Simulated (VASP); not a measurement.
A run of VASP 6.6.1 is set up as follows.

Contents of INCAR:

```
PREC = Accurate
ENCUT = 520
EDIFF = 1E-6
ISMEAR = -1
SIGMA = 0.01
LREAL = F
LASPH = T
NELM = 120
ALGO = Normal
ISIF = 2
LWAVE = F
LCHARG = F
GGA = PE
NELECT = 186.0
NBANDS = 112
GGA_COMPAT = F
```

Contents of KPOINTS:

```
regular mesh
0
Gamma
  1 1 1
```

File POSCAR:

```
Hf8CuO16
1.0
    0.0000000000      5.0690718900      5.1011025500
    5.2936327600      0.0000000000      5.1011025500
    5.2936327600      5.0690718900      0.0000000000
Hf O Cu
8 16 1
Direct
    0.2430989897      0.0059742901      0.0280650022
    0.7321534997      0.5220258903      0.5396011278
    0.2800048988      0.4805029417      0.9907505845
    0.7759547336      0.9641438117      0.4972610192
    0.2271423424      0.0258315886      0.5108193574
    0.7082933818      0.5491142865     -0.0114928387
    0.2620486261      0.4915850951      0.4810370262
    0.7583313761      0.9966285607      0.9759994108
    0.0466011413      0.3521555194     -0.0038317600
    0.5292090693      0.8290217435      0.5575069723
    0.4159613894      0.4598449527      0.6698500368
    0.9051923147      0.9469193753      0.1788059557
    0.1060740435      0.3906294926      0.3518107031
    0.5988107648      0.8955598385      0.8524708291
    0.3436455641      0.6512269295      0.1118329533
    0.8429046164      0.1497953554      0.6139769198
    0.1406123538      0.8511221906      0.4089221613
    0.6385552136      0.3579188064      0.9080462296
    0.3964799994      0.0972862536      0.1443698068
    0.8968621518      0.5992588892      0.6447608877
    0.1966132291      0.1570391701      0.7219124557
    0.7009233625      0.6511819735      0.2217671161
    0.0744941137      0.7860835033      0.8453243412
    0.5680622541      0.2756048121      0.3497245336
    0.8970155397      0.3046147198      0.2951153532
```

Potentials or basis: VASP PAW PBE potentials, release 64 (Hf_pv, O, Cu).

Launch:

```console
$ cat potpaw_PBE.64/Hf_pv/POTCAR potpaw_PBE.64/O/POTCAR potpaw_PBE.64/Cu/POTCAR > POTCAR
$ mpirun -np 1 vasp_gam > vasp.out
```

Q: Estimate the largest force.

A: 0.107 eV/Å.

Forces in eV/Å, atoms in the order of the input:
```
Hf  -0.004 -0.007  0.020
Hf   0.080  0.003 -0.026
Hf  -0.041 -0.006  0.015
Hf  -0.052  0.001 -0.039
Hf   0.053  0.019 -0.011
Hf   0.008 -0.047  0.024
Hf  -0.021  0.003 -0.002
Hf  -0.040 -0.007  0.014
O   -0.081 -0.023  0.032
O   -0.047 -0.023  0.011
O    0.025 -0.029  0.018
O    0.041 -0.037  0.001
O   -0.025  0.050  0.014
O   -0.027  0.045 -0.024
O   -0.014  0.038  0.033
O    0.032  0.097 -0.033
O    0.013 -0.046  0.002
O    0.023 -0.055  0.023
O   -0.012 -0.042 -0.006
O    0.016 -0.069 -0.013
O   -0.043  0.035 -0.004
O   -0.009  0.013  0.008
O    0.037  0.035  0.006
O    0.048  0.047 -0.017
Cu   0.041  0.002 -0.047
```

Caveat: the k points lie up to 1.06 Å⁻¹ apart, too coarse for converged energies, forces and pressures; the cell carries a net charge on a neutralising background, which shifts energy and pressure.

Timing: the PBE single point behind this (25 atoms in its input) took 90 s of wall time on one MPI rank of Intel Xeon (Emerald Rapids). The host was shared with other jobs, which can slow a run.
